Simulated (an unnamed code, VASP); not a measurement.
# Two plane-wave programs on Pd

The input INCAR:

```
PREC = Accurate ; ENCUT = 520
EDIFF = 1E-6 ; ISMEAR = -1
SIGMA = 0.1 ; LREAL = False
LASPH = True ; NELM = 80
ALGO = Normal ; ISIF = 2
LWAVE = False ; LCHARG = False
GGA = B5 ; ALDAX = 1.0
AGGAX = 1.0 ; AGGAC = 1.0
ALDAC = 0.0 ; NBANDS = 22
```

KPOINTS

```
Automatic mesh
0
Gamma
  9 9 13
```

Contents of POSCAR:

```
Pd
1.0
    4.7822133391      0.0000000000      0.0000000000
   -2.3911066696      4.1415182380      0.0000000000
    0.0000000000      0.0000000000      2.8389329909
Pd
3
Direct
    0.0000000000      1.0000000000      1.0000000000
    0.3333333333      0.6666666667      0.5000000000
    0.6666666667      0.3333333333      0.5000000000
```

Input for the unnamed code:

```yaml
crystal:
  lattice:
    - [4.7822133391, 0.0, 0.0]
    - [-2.3911066696, 4.141518238, 0.0]
    - [0.0, 0.0, 2.8389329909]
  atoms:
    - { symbol: Pd, position: [0.0, 1.0, 1.0] }
    - { symbol: Pd, position: [0.3333333333, 0.6666666667, 0.5] }
    - { symbol: Pd, position: [0.6666666667, 0.3333333333, 0.5] }
hamiltonian:
  xc: blyp
  pseudopotentials:
    kind: paw
    paw:
      Pd: "pseudopotentials/Pd.paw"
basis:
  ecutwfc: 420
  fft_grid_basis: typed
kpoints:
  mp_grid: { grid: [9, 9, 13], shift: [0, 0, 0] }
magnetization:
  spin_polarized: false
scf:
  occupations: { method: fermi_dirac, width: 0.1 }
  lower_state_search: "off"
output:
  stress: true
  write_density: true
  write_potential: true
  elf: true
  volumetric_format: npy
```

Alike in both runs: task single point; functional BLYP; k mesh 9 × 9 × 13; occupations fermi-dirac, width 0.1 eV; no spin polarisation.

|  | VASP | unnamed code |
| --- | --- | --- |
| version | VASP 6.6.1 | unnamed code |
| potentials or method | VASP PAW PBE potentials, release 64 (Pd) | plane waves (420 eV) with PAW, scalar-relativistic |
| plane-wave cutoff (eV) | 520 | 420 |
| valence electrons in the cell | 30 | 54 |

The unnamed code gave:

```
pressure (GPa) : -10.3
```

**Question.** Estimate VASP's values.

**Answer.** Pressure (GPa): -10.1.

VASP's potentials were made for PBE, not for BLYP. VASP's potentials hold 30 valence electrons a cell and the unnamed code's 54, so a difference there can come from the potentials and not from the codes.
